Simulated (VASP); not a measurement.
Ta2Bi4S7 (a cell with a defect): single point with PBE

The system is Ta2Bi4S7 (a cell with a defect).

```xyz
13
Lattice="-0.0214 3.9164 -0.0084 6.7967 -1.9955 0.0345 -0.5030 1.9860 -11.7574" Properties=species:S:1:pos:R:3 pbc="T T T"
Ta    6.2513    3.9050  -11.7184
Ta    3.1591    3.9129   -5.9369
Bi    0.2544    1.9460   -7.3650
Bi    6.0138    1.9532   -4.2172
Bi    3.3738    1.9249  -10.1241
Bi    2.9182    1.9311   -1.6302
S     1.6134    3.8636  -11.0115
S     4.8117    0.1325   -0.6833
S     5.2322    0.0007   -9.6554
S     0.9709   -0.1252   -2.0227
S     1.0510    1.9526   -5.0685
S     2.0586    3.9696   -7.8755
S     4.1740    0.0109   -3.7121
```

```
Program                : VASP 6.6.1
Task                   : single point
Functional             : PBE
Potentials or basis    : VASP PAW PBE potentials, release 64 (Ta_pv, Bi_d, S)
Cutoff                 : 400 eV
k mesh                 : 4 × 2 × 2
Occupations            : fermi-dirac, width 0.05 eV
Spin                   : no spin polarisation
Dipole correction      : no
Further INCAR settings : ALGO = Normal; EDIFF = 1e-06; NBANDS = 74
```

```
Pressure               : 6.1 GPa
Largest force          : 3.040 eV/Å
Band gap on the k mesh : zero (bands 62 and 63 overlap by 0.13 eV)
```

Forces on the atoms (eV/Å):
```
Ta  -0.359 -0.083  0.375
Ta   1.212 -0.063  2.008
Bi  -2.706  0.134 -1.371
Bi  -1.005 -0.048 -1.136
Bi  -0.148  0.136  1.798
Bi   0.384 -0.163 -1.883
S   -2.234 -0.081  0.316
S    2.054 -0.136 -0.087
S   -0.099 -0.017  0.854
S    0.536  0.326 -1.012
S    2.698  0.185  1.388
S    0.311 -0.138 -1.139
S   -0.644 -0.051 -0.111
```

Stress tensor (GPa, compression positive):
```
 4.41 -0.93  0.11
-0.93  0.03 -0.34
 0.11 -0.34 13.93
```

Levels at points of the mesh, in eV from the Fermi level:
| k point | band 60 | band 61 | band 62 | band 63 | band 64 | band 65 |
| --- | --- | --- | --- | --- | --- | --- |
| (0.00, 0.00, 0.00) | -0.79 | -0.73 | -0.07 | 0.17 | 0.29 | 0.38 |
| (0.50, 0.00, 0.00) | -0.40 | -0.28 | -0.14 | -0.07 | 0.26 | 0.62 |
| (0.00, 0.50, 0.00) | -1.10 | -0.63 | -0.33 | -0.07 | 0.07 | 0.21 |
| (0.50, 0.50, 0.00) | -0.42 | -0.22 | -0.07 | 0.15 | 0.35 | 0.52 |
| (0.00, 0.00, 0.50) | -0.85 | -0.69 | -0.05 | 0.18 | 0.40 | 0.52 |
| (0.50, 0.00, 0.50) | -0.41 | -0.17 | -0.08 | 0.07 | 0.29 | 0.45 |
| (0.00, 0.50, 0.50) | -1.02 | -0.75 | -0.37 | -0.10 | 0.10 | 0.39 |
| (0.50, 0.50, 0.50) | -0.37 | -0.25 | -0.16 | -0.04 | 0.34 | 0.60 |

Run time: 8.3 min on 1 thread of Intel Xeon 8259CL (shared host), peak memory 0.4 GiB.

Caveat: the k points lie up to 0.46 Å⁻¹ apart; spin-orbit coupling is left out, which moves the levels of the heavy elements.
